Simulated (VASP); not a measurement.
Input of a VASP 6.6.1 run:

The input INCAR:

```
ALGO     = Normal         # electronic algorithm
EDIFF    = 1E-6           # SCF threshold, eV
ENCUT    = 520            # plane-wave cutoff, eV
GGA      = PS             # functional
ISIF     = 2              # what is computed and relaxed
ISMEAR   = 0              # smearing method
LASPH    = T              # aspherical terms in the spheres
LCHARG   = T              # write CHGCAR
LELF     = T              # ELF
LREAL    = F              # projectors in reciprocal space
LVHAR    = T            
LWAVE    = F              # write WAVECAR
NBANDS   = 48             # bands
NELM     = 80             # most SCF steps
PREC     = Accurate       # precision mode
SIGMA    = 0.03           # smearing width, eV
```

KPOINTS

```
k-points
0
Gamma
  9 9 3
```

POSCAR

```
Bi4Te3
1.0
   -4.4380881407      0.0000000000      0.0000000000
   -2.2190440703     -3.8434970741      0.0000000000
   -3.8835490275     -2.2421680765     13.8358172674
Bi Te
4 3
Direct
   -0.0097363591     -0.0097363591      0.7897314881
   -0.1766567809     -0.1766567809      0.5044685119
    0.0668651616      0.0668651616      0.0870261786
    0.6634416984      0.6634416984      0.2071738214
   -0.5931965700     -0.5931965700      0.6471000000
   -0.4149811799     -0.4149811799      0.9130012797
    0.2285880399      0.2285880399      0.3811987203
```

Potentials or basis: VASP PAW PBE potentials, release 64 (Bi_d, Te).

Run with:

```bash
$ cat potpaw_PBE.64/Bi_d/POTCAR potpaw_PBE.64/Te/POTCAR > POTCAR
$ mpirun -np 1 vasp_std > vasp.out
```

Task: Predict the largest force.

Result: 0.226 eV/Å.

Task: What does it give for the pressure?

Result: 0.2 GPa.

Task: What does it give for the band gap on the k mesh?

Result: 0.25 eV (least direct gap 0.26 eV).

Stress tensor (GPa, compression positive):
```
-0.07 -0.37 -0.69
-0.37  0.35 -0.40
-0.69 -0.40  0.45
```

Caveat: the cell differs from its parent crystal (the part above a cut slid along it); the PAW data sets were made with another functional, which shifts forces and pressure a little; spin-orbit coupling is left out, which moves the levels of the heavy elements. A k mesh can miss the band edges.

Time and hardware: the PBEsol single point behind this (7 atoms in its input) took 6.9 min of wall time on one MPI rank of Intel Xeon 6975P-C (Granite Rapids). The host was shared with other jobs.
